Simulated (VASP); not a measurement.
# HgTe (I-4m2) in VASP: single point with PBEsol

Aim: the single point of HgTe with PBEsol.

Program: VASP 6.6.1. These are calculated values, not measurements. Logs are shortened: lines on timing, memory, paths and dates and some standing lists are left out, and cuts for length are marked.

## Step 1: The cell of the first run

The structure is tetragonal, space group I-4m2 (No. 119). The conventional cell has a = 4.589 Å, b = 4.589 Å, c = 6.537 Å, α = 90.00°, β = 90.00°, γ = 90.00°. Within 3.7 Å of Hg (site symmetry -4m2) lie 4 Te at 2.82 Å. Within 3.7 Å of Te (site symmetry -4m2) lie 4 Hg at 2.82 Å.

## Step 2: Single point, PBEsol

File INCAR:

```
ALGO = Normal
EDIFF = 1E-6
ENCUT = 400
GGA = PS
GGA_COMPAT = F
ISIF = 2
ISMEAR = -1
LASPH = T
LCHARG = F
LREAL = F
LWAVE = F
NBANDS = 26
NELM = 120
PREC = Accurate
SIGMA = 0.05
```

File KPOINTS:

```
k-points
0
Gamma
  6 6 4
```

File POSCAR:

```
HgTe
1.0
    3.2446380000      3.2446380000      0.0000000000
   -3.2446380000      3.2446380000      0.0000000000
    0.0000000000      0.0000000000      6.5373904387
Hg Te
2 2
Direct
    0.0000000000      0.0000000000      0.0000000000
    0.5000000000      0.5000000000      0.5000000000
    0.5000000000      0.0000000000      0.2500000000
    0.0000000000      0.5000000000      0.7500000000
```

Potentials or basis: VASP PAW PBE potentials, release 64 (Hg, Te).

Started as:

```sh
$ cat potpaw_PBE.64/Hg/POTCAR potpaw_PBE.64/Te/POTCAR > POTCAR
$ mpirun -np 1 vasp_std > vasp.out
```

OUTCAR:

```text
EDIFF = 1E-6
   ENCUT = 400
   GGA = PS
   ISIF = 2
   ISMEAR = -1
   LASPH = T
   LREAL = F
   NELM = 120
   PREC = Accurate

 ion  position               nearest neighbor table
   1  0.000  0.000  0.000-   3 2.82   4 2.82   4 2.82   3 2.82
   2  0.500  0.500  0.500-   3 2.82   4 2.82   3 2.82   4 2.82
   3  0.500  0.000  0.250-   1 2.82   2 2.82   2 2.82   1 2.82
   4  0.000  0.500  0.750-   1 2.82   2 2.82   1 2.82   2 2.82

  LATTYP: Found a simple tetragonal cell.
 ALAT       =     4.5886110646
 C/A-ratio  =     1.4246991838

  Lattice vectors:

 A1 = (   3.2446380000,   3.2446380000,   0.0000000000)
 A2 = (  -3.2446380000,   3.2446380000,   0.0000000000)
 A3 = (   0.0000000000,   0.0000000000,   6.5373904387)

Analysis of symmetry for initial positions (statically):
=====================================================================
 Subroutine PRICEL returns following result:

  LATTYP: Found a body centered tetragonal cell.
 ALAT       =     4.5886110646
 C/A-ratio  =     1.4246991838

  Lattice vectors:

 A1 = (   3.2446380000,   0.0000000000,  -3.2686952194)
 A2 = (  -3.2446380000,   0.0000000000,  -3.2686952194)
 A3 = (   0.0000000000,   3.2446380000,   3.2686952194)

   2 primitive cells build up your supercell.

 Routine SETGRP: Setting up the symmetry group for a
 simple tetragonal supercell.

 Subroutine GETGRP returns: Found  8 space group operations
 (whereof  8 operations were pure point group operations)
 out of a pool of 16 trial point group operations.

The static configuration has the point symmetry D_2d.

Analysis of symmetry for dynamics (positions and initial velocities):
=====================================================================
 Subroutine PRICEL returns following result:

  LATTYP: Found a body centered tetragonal cell.
 ALAT       =     4.5886110646
 C/A-ratio  =     1.4246991838

  Lattice vectors:

 A1 = (   3.2446380000,   0.0000000000,  -3.2686952194)
 A2 = (  -3.2446380000,   0.0000000000,  -3.2686952194)
 A3 = (   0.0000000000,   3.2446380000,   3.2686952194)

   2 primitive cells build up your supercell.

 Routine SETGRP: Setting up the symmetry group for a
[... 98 lines left out ...]
   ISTART =      0    job   : 0-new  1-cont  2-samecut
   ICHARG =      2    charge: 1-file 2-atom 10-const
   ISPIN  =      1    spin polarized calculation?
   LNONCOLLINEAR =      F non collinear calculations
   LSORBIT =      F    spin-orbit coupling
   LASPH  =      T    aspherical Exc in radial PAW
   ENCUT  =  400.0 eV  29.40 Ry    5.42 a.u.   7.48  7.48 10.66*2*pi/ulx,y,z
   NELM   =    120;   NELMIN=  2; NELMDL= -5     # of ELM steps
   EDIFF  = 0.1E-05   stopping-criterion for ELM
   LREAL  =      F    real-space projection
   EDIFFG = 0.1E-04   stopping-criterion for IOM
   NSW    =      0    number of steps for IOM
   IBRION =     -1    ionic relax: 0-MD 1-quasi-New 2-CG
   NFREE  =      0    steps in history (QN), initial steepest desc. (CG)
   ISIF   =      2    stress and relaxation
   ISYM   =      2    0-nonsym 1-usesym 2-fastsym
   POTIM  = 0.5000    time-step for ionic-motion
   TEBEG  =    0.0;   TEEND  =   0.0 temperature during run
   PSTRESS=    0.0 pullay stress
   NELECT =      36.0000    total number of electrons
   NUPDOWN=      -1.0000    fix difference up-down
   EMIN   =  10.00;   EMAX   =-10.00  energy-range for DOS
   EFERMI =   0.00;   METHOD = LEGACY
   ISMEAR =    -1;   SIGMA  =   0.05  broadening in eV -4-tet -1-fermi 0-gaus
   EFERMI_NEDOS =   21; number of points for ismear=-14 and -15
   IALGO  =     38    algorithm
   IMIX   =      4    mixing-type and parameters
     AMIX     =   0.40;   BMIX     =  1.00
     AMIX_MAG =   1.60;   BMIX_MAG =  1.00
  volume/ion in A,a.u.               =      34.41       232.22
  Fermi-wavevector in a.u.,A,eV,Ry     =   1.046936  1.978422 14.912998  1.096074
  Thomas-Fermi vector in A             =   2.181795
   LORBIT       =      0    0 simple, 1 ext, 2 COOP (PROOUT), +10 PAW based schemes
   GGA     = PS    functional components
   LHFCALC =     F    Hartree Fock is set to
   AEXX    =    0.0000 exact exchange contribution
   IVDW    =     0    specifies the selected vdW correction
   LEPSILON=     F    determine dielectric tensor
   LRPA    =     F    only Hartree local field effects (RPA)
 non-spin polarized calculation
  energy-cutoff  :      400.00
  volume of cell :      137.65
 maximum number of plane-waves:      2526
 NGX is ok and might be reduce to    30

 number of electron      35.9999986 magnetization

 Free energy of the ion-electron system (eV)
  ---------------------------------------------------
  ext. energy  EPLUGINS =         0.00000000
  ---------------------------------------------------
  free energy    TOTEN  =        -8.74670823 eV

  energy without entropy =       -8.74493398  energy(sigma->0) =       -8.74582110

 E-fermi :   2.8057     XC(G=0):  -8.8498

 val. band max:        2.7625683988   @ k =   0.0000   0.0000   0.0000
 cond. band min:       3.3887071383   @ k =   0.5000   0.0000   0.5000
 fundamental gap:      0.6261387395
 Fermi energy:         2.8056862681

 k-point     1 :       0.0000    0.0000    0.0000
  band No.  band energies     occupation
      1      -9.1337      2.00000
      2      -8.3876      2.00000
      3      -4.4836      2.00000
      4      -4.4816      2.00000
      5      -4.4816      2.00000
      6      -4.3076      2.00000
[... 685 lines left out ...]
     25       9.4827      0.00000
     26       9.4827      0.00000

 [... further k-points ...]

------------------------ aborting loop because EDIFF is reached ----------------------------------------

  FORCE on cell =-STRESS in cart. coord.  units (eV):
  Direction    XX          YY          ZZ          XY          YZ          ZX
  --------------------------------------------------------------------------------------
  -------------------------------------------------------------------------------------
  Total        0.2297457      0.2297457      0.0763092      0.0000000      0.0000000     -0.0000000
  in kB        2.6741830      2.6741830      0.8882195      0.0000000      0.0000000     -0.0000000
  external PRESSURE =       2.0788618 kB  Pullay stress =       0.0000000 kB

 VOLUME and BASIS-vectors are now :
 -----------------------------------------------------------------------------
  energy-cutoff  :      400.00
  volume of cell :      137.65
      direct lattice vectors                 reciprocal lattice vectors
     3.244638000  3.244638000  0.000000000     0.154100396  0.154100396  0.000000000
    -3.244638000  3.244638000  0.000000000    -0.154100396  0.154100396  0.000000000
     0.000000000  0.000000000  6.537390439     0.000000000  0.000000000  0.152966235

 POSITION                                       TOTAL-FORCE (eV/Angst)
 -----------------------------------------------------------------------------------
      0.00000      0.00000      0.00000        -0.000000     -0.000000      0.000000
      0.00000      3.24464      3.26870         0.000000      0.000000     -0.000000
      1.62232      1.62232      1.63435         0.000000     -0.000000      0.000000
     -1.62232      1.62232      4.90304         0.000000     -0.000000     -0.000000
 -----------------------------------------------------------------------------------
    total drift:                               -0.000000      0.000000      0.000000

  FREE ENERGIE OF THE ION-ELECTRON SYSTEM (eV)
  ---------------------------------------------------
  free  energy   TOTEN  =        -8.7467082345 eV

  energy  without entropy=       -8.7449339751  energy(sigma->0) =       -8.74582110
```

stdout:

```text
POSCAR found type information on POSCAR HgTe
 POSCAR found :  2 types and       4 ions
 scaLAPACK will be used
 -----------------------------------------------------------------------------
|                                                                             |
|                                                                             |
|     You enforced a specific xc type in the INCAR file but a different       |
|     I HOPE YOU KNOW WHAT YOU ARE DOING!                                     |
|                                                                             |
 -----------------------------------------------------------------------------

 LDA part: xc-table for (Slater+PW92), standard interpolation
 POSCAR, INCAR and KPOINTS ok, starting setup
 FFT: planning ... GRIDC
 FFT: planning ... GRID_SOFT
 FFT: planning ... GRID
 WAVECAR not read
 entering main loop
```

Wall time 56 s (1 thread of Intel Xeon 8481C, shared host); peak memory 0.23 GiB.

Results:

| Property | Result |
| --- | --- |
| Free energy | -8.7467 eV |
| Pressure | 0.2 GPa |
| Band gap on the k mesh | zero (filled and empty bands touch) |

Stress tensor (GPa, compression positive):
```
0.27 0.00 0.00
0.00 0.27 0.00
0.00 0.00 0.09
```

Caveat: semilocal functionals underestimate gaps, and a narrow one can read as zero; the PAW data sets were made with another functional, which shifts forces and pressure a little; spin-orbit coupling is left out, which moves the levels of the heavy elements.

The gap in the log of VASP goes by the Fermi energy; the results here count the filled bands.